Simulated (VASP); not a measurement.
A run of VASP 6.6.1:

The input POSCAR:

```
TePb
1.0
    0.0000000000      3.2847576113      3.2847576113
    3.2847576113      0.0000000000      3.2847576113
    3.2847576113      3.2847576113      0.0000000000
Te Pb
1 1
Direct
    0.5000000000      0.5000000000      0.5000000000
    0.0000000000      0.0000000000      0.0000000000
```

Contents of INCAR.step1:

```
  PREC = Accurate
  ENCUT = 500
  EDIFF = 1E-8
  ISMEAR = 0
  SIGMA = 0.01
  LREAL = False
  LASPH = True
  NELM = 80
  ALGO = Normal
  LWAVE = True
  LCHARG = False
  GGA = PE
```

Contents of INCAR.step2:

```
  PREC = Accurate
  ENCUT = 500
  EDIFF = 1E-8
  ISMEAR = 0
  SIGMA = 0.01
  LREAL = False
  LASPH = True
  NELM = 1
  ALGO = Exact
  LWAVE = True
  LCHARG = False
  GGA = PE
  NBANDS = 277
  LOPTICS = True
  ISTART = 1
```

File INCAR.step3:

```
  PREC = Accurate
  ENCUT = 500
  EDIFF = 1E-8
  ISMEAR = 0
  SIGMA = 0.01
  LREAL = False
  LASPH = True
  ALGO = EVGW0
  LWAVE = False
  LCHARG = False
  GGA = PE
  NELMGW = 1
  NBANDS = 277
  ENCUTGW = 140.0
  NOMEGA = 48
  PRECFOCK = Fast
  ISTART = 1
  NBANDSGW = 19
```

The input KPOINTS:

```
Automatic mesh
0
Gamma
  6 6 6
```

Potentials or basis: VASP PAW PBE potentials, release 64 (Te_GW, Pb_d_GW).

Command:

```sh
$ cat potpaw_PBE.64/Te_GW/POTCAR potpaw_PBE.64/Pb_d_GW/POTCAR > POTCAR
$ cp INCAR.step1 INCAR
$ mpirun -np 1 vasp_std > vasp.out
$ cp INCAR.step2 INCAR
$ mpirun -np 1 vasp_std > vasp.out
$ cp INCAR.step3 INCAR
$ mpirun -np 1 vasp_std > vasp.out
```

Hardware: 1 thread of Intel(R) Xeon(R) Platinum 8259CL CPU @ 2.50GHz (Skylake/Cascade Lake) (shared host).

Problem. Estimate the wall time of this run.

Solution. Run time: 110 min on 1 thread of Intel(R) Xeon(R) Platinum 8259CL CPU @ 2.50GHz (Skylake/Cascade Lake), on a shared host, peak memory 2.4 GiB. Counts: k points 16.
